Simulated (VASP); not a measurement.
# In2TeH2 (Cmmm) in VASP: notebook, part 2 of 2

VASP 6.6.1.

### Step 5. Relaxation of cell and atoms, PBE

This run uses another cell than the first one, of 20.64 Å³/atom.

INCAR

```
SYSTEM = In2TeH2
PREC = Accurate
ENCUT = 600
EDIFF = 1E-6
ISMEAR = 0
SIGMA = 0.1
LREAL = .FALSE.
LASPH = .TRUE.
NELM = 100
ALGO = Normal
ISIF = 3
LWAVE = .FALSE.
LCHARG = .FALSE.
GGA = PE
IBRION = 2
NSW = 90
EDIFFG = -0.04
```

KPOINTS

```
regular mesh
0
G
  4 4 6
  0 0 0
```

POSCAR

```
In2TeH2
1.0
    1.9707105000     -7.1999969200      0.0000000000
    1.9707105000      7.1999969200      0.0000000000
    0.0000000000      0.0000000000      3.6369934600
In Te H
2 1 2
Direct
    0.3601074800      0.6398925200      0.5000000000
    0.6398925200      0.3601074800      0.5000000000
    0.0000000000      0.0000000000      0.0000000000
    0.1984375900      0.8015624100      0.0000000000
    0.8015624100      0.1984375900      0.0000000000
```

Potentials or basis: VASP PAW PBE potentials, release 64 (In_d, Te, H).

The run is started by

```sh
> cat potpaw_PBE.64/In_d/POTCAR potpaw_PBE.64/Te/POTCAR potpaw_PBE.64/H/POTCAR > POTCAR
> mpirun -np 1 vasp_std > vasp.out
```

OUTCAR:

```text
SYSTEM = In2TeH2
   PREC = Accurate
   ENCUT = 600
   EDIFF = 1E-6
   ISMEAR = 0
   LREAL = .FALSE.
   LASPH = .TRUE.
   NELM = 100
   ISIF = 3
   GGA = PE
   IBRION = 2
   NSW = 90
   EDIFFG = -0.04

 ion  position               nearest neighbor table
   1  0.360  0.640  0.500-   3 3.35   3 3.35   3 3.35   3 3.35   2 3.73   2 3.73
   2  0.640  0.360  0.500-   3 3.35   3 3.35   3 3.35   3 3.35   1 3.73   1 3.73
   3  0.000  0.000  0.000-   2 3.35   2 3.35   1 3.35   1 3.35   2 3.35   2 3.35   1 3.35   1 3.35

   4  0.198  0.802  0.000-
   5  0.802  0.198  0.000-

  LATTYP: Found a base centered orthorhombic cell.
 ALAT       =     3.9414210000
 B/A-ratio  =     3.6535030995
 C/A-ratio  =     0.9227619836

  Lattice vectors:

 A1 = (   1.9707105000,  -7.1999969200,   0.0000000000)
 A2 = (   1.9707105000,   7.1999969200,   0.0000000000)
 A3 = (   0.0000000000,   0.0000000000,   3.6369934600)

Analysis of symmetry for initial positions (statically):
=====================================================================
 Subroutine PRICEL returns:
 Original cell was already a primitive cell.

 Routine SETGRP: Setting up the symmetry group for a
 base centered orthorhombic supercell.

 Subroutine GETGRP returns: Found  8 space group operations
[... 181 lines left out ...]
  in kB      -11.0415452    -15.3499192    -37.1891560     -0.0000000      0.0000000      0.0000000
  external PRESSURE =     -21.1935402 kB  Pullay stress =       0.0000000 kB
[... 98 lines left out ...]
  FREE ENERGIE OF THE ION-ELECTRON SYSTEM (eV)
  ---------------------------------------------------
  free  energy   TOTEN  =       -12.4668238157 eV

  energy  without entropy=      -12.4563682101  energy(sigma->0) =      -12.46159601

 E-fermi :   6.4227     XC(G=0): -10.0046

 val. band max:        6.3803725285   @ k =   0.5000   0.5000   0.3333
 cond. band min:       6.6333126501   @ k =   0.2500   0.2500   0.5000
 fundamental gap:      0.2529401216
 Fermi energy:         6.4227423158

 k-point     1 :       0.0000    0.0000    0.0000
  band No.  band energies     occupation
      1      -8.1212      2.00000
      2      -8.1211      2.00000
      3      -8.0172      2.00000
      4      -7.9859      2.00000
      5      -7.8614      2.00000
      6      -7.8299      2.00000
[... 565 lines left out ...]
     20       6.9532      0.00000
     21       7.1958      0.00000

 [... further k-points ...]

[... ionic steps 4 to 36 ...]

--------------------------------------- Ionic step       37  -------------------------------------------

 number of electron      34.0000014 magnetization

------------------------ aborting loop because EDIFF is reached ----------------------------------------
[... 73 lines left out ...]
--------------------------------------- Ionic step       39  -------------------------------------------

 number of electron      34.0000009 magnetization

 Free energy of the ion-electron system (eV)
  ---------------------------------------------------
  ext. energy  EPLUGINS =         0.00000000
  ---------------------------------------------------
  free energy    TOTEN  =       -13.24888899 eV

  energy without entropy =      -13.24287388  energy(sigma->0) =      -13.24588143

 E-fermi :   6.1297     XC(G=0):  -9.8788

 val. band max:        6.1115210022   @ k =   0.5000   0.0000   0.5000
 cond. band min:       6.3251041931   @ k =   0.2500   0.2500   0.5000
 fundamental gap:      0.2135831909
 Fermi energy:         6.1297071956

 k-point     1 :       0.0000    0.0000    0.0000
  band No.  band energies     occupation
      1      -8.3840      2.00000
      2      -8.3805      2.00000
      3      -8.2909      2.00000
      4      -8.2668      2.00000
      5      -8.1228      2.00000
      6      -8.0962      2.00000
[... 599 lines left out ...]
  FREE ENERGIE OF THE ION-ELECTRON SYSTEM (eV)
  ---------------------------------------------------
  free  energy   TOTEN  =       -13.2488889879 eV

  energy  without entropy=      -13.2428738753  energy(sigma->0) =      -13.24588143

 reached required accuracy - stopping structural energy minimisation
```

Wall time 28 min (1 thread of Intel Xeon 6975P-C (Granite Rapids), shared host); peak memory 0.41 GiB.

What came out:

| Item | Value |
| --- | --- |
| Free energy | -13.2489 eV |
| Relaxed volume | 18.71 Å³/atom |
| Relaxed cell | a = 8.676 Å, b = 8.676 Å, c = 3.310 Å, α = 90.00°, β = 90.00°, γ = 157.96° |
| Space group after relaxing (to 0.1 Å) | Cmmm (No. 65) |
| Energy gained by relaxing | 195.6 meV/atom |
| Ionic steps | 39 |
| Pressure after relaxing | 0.0 GPa |
| Band gap on the k mesh | zero (bands 17 and 18 overlap by 2.42 eV) |

Step by step:
| step | energy change (eV) | largest force (eV/Å) | pressure (GPa) | volume (Å³) |
| --- | --- | --- | --- | --- |
| 1 | 0.0000 | 0.5683 | -2.12 | 103.21 |
| 2 | -0.0971 | 0.6234 | -1.23 | 99.18 |
| 3 | -0.1959 | 0.5769 | 3.04 | 87.62 |
| 4 | -0.2084 | 0.5990 | 1.51 | 90.84 |
| 5 | -0.2745 | 0.2979 | 0.96 | 91.07 |
| 6 | -0.2916 | 0.1842 | 0.81 | 91.19 |
| 7 | -0.3205 | 0.0712 | 0.85 | 91.40 |
| 8 | -0.3488 | 0.3405 | 1.90 | 91.65 |
| 9 | -0.4474 | 0.2828 | 1.01 | 94.41 |
| 10 | -0.4368 | 0.3198 | 0.83 | 101.06 |
| 11 | -0.4839 | 0.3656 | 0.54 | 98.30 |
| 12 | -0.4887 | 0.3568 | 0.54 | 97.31 |
| 13 | -0.5214 | 0.3094 | -0.14 | 98.00 |
| 14 | -0.6140 | 0.1763 | -1.67 | 100.01 |
| 15 | -0.6480 | 0.3666 | -3.01 | 103.69 |
| 16 | -0.6603 | 0.3944 | -2.99 | 103.51 |
| 17 | -0.6961 | 0.4184 | -2.97 | 102.93 |
| 18 | -0.7502 | 0.3963 | -2.75 | 101.62 |
| 19 | -0.7482 | 0.4668 | -1.27 | 98.41 |
| 20 | -0.7613 | 0.4482 | -2.10 | 100.06 |
| 21 | -0.7596 | 0.3979 | -2.59 | 101.07 |
| 22 | -0.7902 | 0.3875 | -2.23 | 99.71 |
| 23 | -0.8595 | 0.3492 | -0.90 | 95.72 |
| 24 | -0.8787 | 0.2484 | 2.57 | 88.06 |
| 25 | -0.8917 | 0.2945 | 0.95 | 91.15 |
| 26 | -0.9154 | 0.2819 | 0.83 | 91.18 |
| 27 | -0.9401 | 0.2262 | 0.61 | 91.21 |
| 28 | -0.9405 | 0.2144 | 0.57 | 91.21 |
| 29 | -0.9527 | 0.1693 | 0.23 | 92.07 |
| 30 | -0.9588 | 0.0982 | -0.29 | 93.47 |
| 31 | -0.9590 | 0.1075 | -0.22 | 93.28 |
| 32 | -0.9648 | 0.0907 | -0.02 | 93.16 |
| 33 | -0.9674 | 0.0706 | 0.21 | 93.02 |
| 34 | -0.9709 | 0.0697 | 0.02 | 93.45 |
| 35 | -0.9715 | 0.0802 | -0.05 | 93.70 |
| 36 | -0.9741 | 0.0602 | -0.14 | 93.86 |
| 37 | -0.9767 | 0.0152 | -0.30 | 94.21 |
| 38 | -0.9778 | 0.0052 | 0.16 | 93.31 |
| 39 | -0.9779 | 0.0015 | 0.04 | 93.53 |

Final structure:
```
CELL_PARAMETERS angstrom
1.65886 -8.51634 0.00000
1.65886 8.51634 0.00000
0.00000 0.00000 3.31032
ATOMIC_POSITIONS crystal
In 0.34214 0.65786 0.50000
In 0.65786 0.34214 0.50000
Te 0.00000 0.00000 0.00000
H 0.19083 0.80917 0.00000
H 0.80917 0.19083 0.00000
```

Caveat: the k points lie up to 0.48 Å⁻¹ apart in the final cell, too coarse for converged energies and pressures of a metal; a cell axis changed by over 15 % at a fixed basis, so the end point is rough; spin-orbit coupling is left out, which moves the levels of the heavy elements.

### Step 6. Summary

| task | cell | k mesh | cutoff (eV) | gap on the mesh (eV) | pressure (GPa) | largest force (eV/Å) |
| --- | --- | --- | --- | --- | --- | --- |
| single point | a = 8.679, b = 8.679, c = 3.314 Å, angles 90.0, 90.0, 158.0°, 5 atoms, atomic positions A | 4 × 4 × 6 | 520 | none | 0.0 | - |
| single point | a = 7.465, b = 7.465, c = 3.637 Å, angles 90.0, 90.0, 149.4°, 5 atoms, atomic positions B | 4 × 4 × 6 | 520 | none | -2.2 | 0.57 |
| single point | a = 9.010, b = 9.010, c = 3.281 Å, angles 90.0, 90.0, 158.8°, 5 atoms, atomic positions C | 6 × 6 × 6 | 520 | none | 0.1 | 0.03 |
| relaxation of cell and atoms | relaxed from a = 7.465, b = 7.465, c = 3.637 Å, angles 90.0, 90.0, 149.4°, 5 atoms, atomic positions B | 4 × 4 × 6 | 600 | none | 0.0 | - |

Alike in all rows: level PBE; potentials or basis VASP PAW PBE potentials, release 64 (In_d, Te, H); no spin polarisation; smearing gaussian 0.1 eV.

Caveats: some runs use coarse meshes; spin-orbit coupling is left out, which moves the levels of the heavy elements; a cell axis changed by over 15 % at a fixed basis, so the end point is rough (at least some runs).

Absolute energies hang on the potentials; compare differences alone.

The gap in the log of VASP goes by the Fermi energy; the results here count the filled bands.